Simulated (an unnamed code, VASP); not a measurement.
## La3Tl in VASP and in the unnamed code

```
CELL_PARAMETERS angstrom
5.11060 0.00000 0.00000
0.00000 5.11060 0.00000
0.00000 0.00000 5.06000
ATOMIC_POSITIONS crystal
La 0.00000 0.50000 0.50000
La 0.50000 0.00000 0.50000
La 0.50000 0.50000 0.00000
Tl 0.00000 0.00000 0.00000
```

Change from the starting cell: equal xx and yy strain of +1 %, crystal datasets.

Alike in both runs: task electric field gradients; functional LDA; k mesh 8 × 8 × 8; occupations fermi-dirac, width 0.08 eV; no spin polarisation.

```csv
,VASP,unnamed code
version,VASP 6.6.1,unnamed code
potentials or method,"VASP PAW LDA potentials, release 64 (La, Tl_d), cutoff 520 eV","all-electron PAW with datasets made for the crystal, scalar-relativistic"
```

VASP gave:

- pressure (GPa): -4.3
- traceless stress, the component that is largest in VASP (GPa): 0.17
- size of Vzz on the site where it differs most (V/Å²): 114.6

Which values does the unnamed code return?

Pressure (GPa): -4.2; traceless stress, the component that is largest in VASP (GPa): 0.17; size of Vzz on the site where it differs most (V/Å²): 107.0.

LDA's correlation is that of Perdew and Zunger in VASP and of Perdew and Wang (1992) in the unnamed code. The unnamed code ran all-electron here, and VASP with PAW potentials.

Spin-orbit coupling is off throughout.

Time and hardware:

|  | VASP | unnamed code |
| --- | --- | --- |
| wall time | not given | 86 s |
| run on | 1 core | 1 thread |
| processor | Intel Xeon Platinum 8488C (Sapphire Rapids) | Arm Neoverse V2 |
| launch command | `mpirun -np 1 vasp_std > vasp.out` | `dft run input.yaml --threads 1 --pin off --max-ram 4096MiB --backend cpu --events-out ev --progress --plain --runs-dir out` |

Each run was timed once on a host shared with other jobs, which can slow it. A time includes anything else that the run computed. The unnamed code was a development build. These times show the scale of the cost.
